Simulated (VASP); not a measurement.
Runs of VASP 6.6.1 on InAs. The structure is that of space group F-43m (No. 216), or close to it. The cells are those of the table. 

```tsv
level	cell	gap on the mesh (eV)	pressure (GPa)
r2SCAN	a = 4.320 Å, angles 60.0°, 2 atoms	0.08	0.0
PBE	a = 4.320, b = 4.298, c = 4.298 Å, angles 60.3, 59.8, 59.8°, 2 atoms	0.05	2.7
r2SCAN	a = 4.320, b = 4.298, c = 4.298 Å, angles 60.3, 59.8, 59.8°, 2 atoms	0.10	(b)
r2SCAN	a = 4.385 Å, angles 60.0°, 2 atoms	none	(a)
PBE	a = 4.305 Å, angles 60.2°, 2 atoms	0.03	2.4
```

Alike in all rows: task single point; potentials or basis VASP PAW PBE potentials, release 64 (In_d, As); no spin polarisation; k mesh 8 × 8 × 8; cutoff (eV) 520; smearing fermi-dirac 0.02 eV.

Q: Fill in the values left out.

A: (a) -2.3; (b) 0.6.

Caveats: spin-orbit coupling is left out, which moves the levels of the heavy elements; the PAW data sets were made with another functional, which shifts forces and pressure a little (some runs).

A k mesh can miss the band edges, and the runs leave out spin-orbit coupling on As, In.

A gap of «none» marks levels without a gap at the run's occupations.

Wall time of the runs with 2 atoms in the input: PBE single point (2 runs), 45 to 54 s each; r2SCAN single point (3 runs), 1.7 to 3.3 min each. They ran on one MPI rank of AMD EPYC 7R43 (Zen 3). Launch command: `mpirun -np 1 vasp_std > vasp.out`. The times give a sense of scale, and aren't a controlled comparison. The hosts were shared, so the times are rough.
